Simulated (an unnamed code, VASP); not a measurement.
**SnO: VASP beside the unnamed code**

INCAR

```
ALGO = Normal
EDIFF = 1E-6
ENCUT = 600
GGA = PS
GGA_COMPAT = F
ISIF = 2
ISMEAR = 0
IVDW = 12
LASPH = T
LCHARG = F
LREAL = F
LWAVE = F
NBANDS = 28
NELM = 120
PREC = Accurate
SIGMA = 0.05
```

Contents of KPOINTS:

```
k-points
0
Gamma
  8 6 6
```

POSCAR

```
SnO
1.0
    3.3550050000      0.0000000000      0.0000000000
    0.0000000000      5.6741040000      0.0000000000
    0.0000000000      0.0000000000      4.2219700000
Sn O
2 2
Direct
    0.0000000000      0.2319090000      0.5131440000
    0.5000000000      0.7680910000      0.0131440000
   -0.1264570600      0.8164780063      0.5947432474
    0.5000000000      0.1087500000      0.2368570000
```

Input for the unnamed code:

```yaml
crystal:
  lattice:
    - [3.355005, 0.0, 0.0]
    - [0.0, 5.674104, 0.0]
    - [0.0, 0.0, 4.22197]
  atoms:
    - { symbol: Sn, position: [0.0, 0.231909, 0.513144] }
    - { symbol: Sn, position: [0.5, 0.768091, 0.013144] }
    - { symbol: O, position: [-0.12645706, 0.8164780063, 0.5947432474] }
    - { symbol: O, position: [0.5, 0.10875, 0.236857] }
basis:
  ecutwfc: 420
kpoints:
  mp_grid: { grid: [8, 6, 6] }
hamiltonian:
  xc: pbesol
  dispersion: d3bj
scf:
  occupations: { method: gaussian, width: 0.05 }
output:
  forces: true
  stress: true
  eigenvalues: true
  write_density: true
  write_potential: true
  elf: true
  volumetric_format: npy
```

Alike in both runs: task single point; functional PBEsol; dispersion D3(BJ); k mesh 8 × 6 × 6; occupations gaussian, width 0.05 eV; no spin polarisation.

|  | VASP | unnamed code |
| --- | --- | --- |
| version | VASP 6.6.1 | unnamed code |
| potentials or method | VASP PAW PBE potentials, release 64 (Sn_d, O) | scalar-relativistic, plane waves, PAW |
| plane-wave cutoff (eV) | 600 | 420 |
| valence electrons in the cell | 40 | 40 |

The unnamed code gave:

| Quantity | Value |
| --- | --- |
| gap on the k mesh at the Fermi level (eV) | 1.09 |
| least direct gap on the mesh (eV) | 1.19 |
| pressure (GPa) | -7.7 |
| traceless stress, the component that is largest in VASP (GPa) | -3.65 |
| rms of the force components (eV/Å) | 0.852 |

Task: Estimate VASP's values.

Result: gap on the k mesh at the Fermi level (eV): 1.08; least direct gap on the mesh (eV): 1.18; pressure (GPa): -7.6; traceless stress, the component that is largest in VASP (GPa): -3.56; rms of the force components (eV/Å): 0.840.

VASP's potentials were made for PBE, not for PBEsol. Atom by atom the forces differ by 0.027 eV/Å (rms over components).

How long it took:

- unnamed code: 74 s of wall time on 1 thread of an Intel Xeon at 2.5 GHz (Skylake/Cascade Lake), started by `dft run input.yaml --threads 1 --pin off --max-ram 2560MiB --backend cpu --events-out ev --progress --plain --runs-dir out`.

Each run was timed once on a host shared with other jobs, which can slow it. A run may also have computed things that aren't shown. The unnamed code was a development build. These times show the scale of the cost.
